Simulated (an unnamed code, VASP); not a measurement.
**Two plane-wave programs on LiCl**

POSCAR

```
LiCl
1.0
    0.0000000000      2.5387713100      2.5387713100
    2.5387713100      0.0000000000      2.5387713100
    2.5387713100      2.5387713100      0.0000000000
Li Cl
1 1
Direct
    0.0000000000      0.0000000000      0.0000000000
    0.5000000000      0.5000000000      0.5000000000
```

INCAR.step1

```
  PREC = Accurate
  ENCUT = 520
  ISMEAR = -1
  SIGMA = 0.02
  LREAL = F
  LASPH = T
  NELM = 80
  GGA = PE
  ALGO = Normal
  EDIFF = 1E-4
  LWAVE = T
  LCHARG = F
```

The input INCAR.step2:

```
  PREC = Accurate
  ENCUT = 520
  EDIFF = 1E-6
  ISMEAR = -1
  SIGMA = 0.02
  LREAL = F
  LASPH = T
  NELM = 80
  ALGO = Normal
  ISIF = 2
  LWAVE = F
  LCHARG = F
  METAGGA = R2SCAN
  LMIXTAU = T
  IBRION = 2
  NSW = 50
  EDIFFG = -0.01
  ISTART = 1
```

KPOINTS

```
regular mesh
0
Gamma
  10 10 10
```

Input for the unnamed code:

```yaml
crystal:
  lattice:
    - [0.0, 2.53877131, 2.53877131]
    - [2.53877131, 0.0, 2.53877131]
    - [2.53877131, 2.53877131, 0.0]
  atoms:
    - { symbol: Li, position: [0.0, 0.0, 0.0] }
    - { symbol: Cl, position: [0.5, 0.5, 0.5] }
  symmetry: { tolerance: 0.0003 }
hamiltonian:
  xc: r2scan
  pseudopotentials: { kind: paw, paw: { folder: soft_1 } }
basis:
  ecutwfc: 500
magnetization:
  spin_polarized: false
scf:
  occupations: { method: fermi_dirac, width: 0.02 }
kpoints:
  mp_grid: { grid: [10, 10, 10], shift: [0, 0, 0] }
  band_path:
    path:
      - [0.0, 0.0, 0.0]
      - [0.5, 0.0, 0.5]
      - [0.625, 0.25, 0.625]
      - [0.375, 0.375, 0.75]
      - [0.0, 0.0, 0.0]
      - [0.5, 0.5, 0.5]
      - [0.5, 0.25, 0.75]
      - [0.5, 0.0, 0.5]
    npoints: 10
output:
  forces: true
  stress: true
  eigenvalues: true
  write_potential: true
  elf: true
  volumetric_format: npy
  dos: { e_range: [-12, 8], de: 0.05 }
relax:
  max_steps: 30
```

Alike in both runs: task relaxation of the atoms; functional r2SCAN; k mesh 10 × 10 × 10; occupations fermi-dirac, width 0.02 eV; no spin polarisation.

|  | VASP | unnamed code |
| --- | --- | --- |
| version | VASP 6.6.1 | unnamed code |
| potentials or method | VASP PAW PBE potentials, release 64 (Li_sv, Cl) | PAW plane waves |
| plane-wave cutoff (eV) | 520 | 500 |
| valence electrons in the cell | 10 | 10 |

VASP gave:

```
gap on the k mesh at the Fermi level, each at its own relaxed structure (eV) : 7.50
```

Question: What did the unnamed code give for the same quantities?

Answer: gap on the k mesh at the Fermi level, each at its own relaxed structure (eV): 7.42.

VASP's potentials were made for PBE, not for r2SCAN. The unnamed code's warnings: stress scf threshold loose.

Noted on VASP's run: the cutoff is under 1.25 times that of the potentials, so the pressure is a little rough; the relaxation stopped at its first step, so nothing moved.

Run times:

|  | unnamed code | VASP |
| --- | --- | --- |
| wall time | 3.2 s | not given |
| run on | 2 threads | 1 core |
| processor | Arm Neoverse V2 | Intel Xeon 6975P-C (Granite Rapids) |
| launch command | `dft run input.yaml --threads 2 --pin off --max-ram 5632MiB --backend cpu --events-out ev --progress --plain --runs-dir out` | `mpirun -np 1 vasp_std > vasp.out` |

Each time is that of a single run on a host shared with other jobs, which can slow it. The unnamed code's time covers its whole relaxation. The unnamed code was a development build. These times show the scale of the cost.
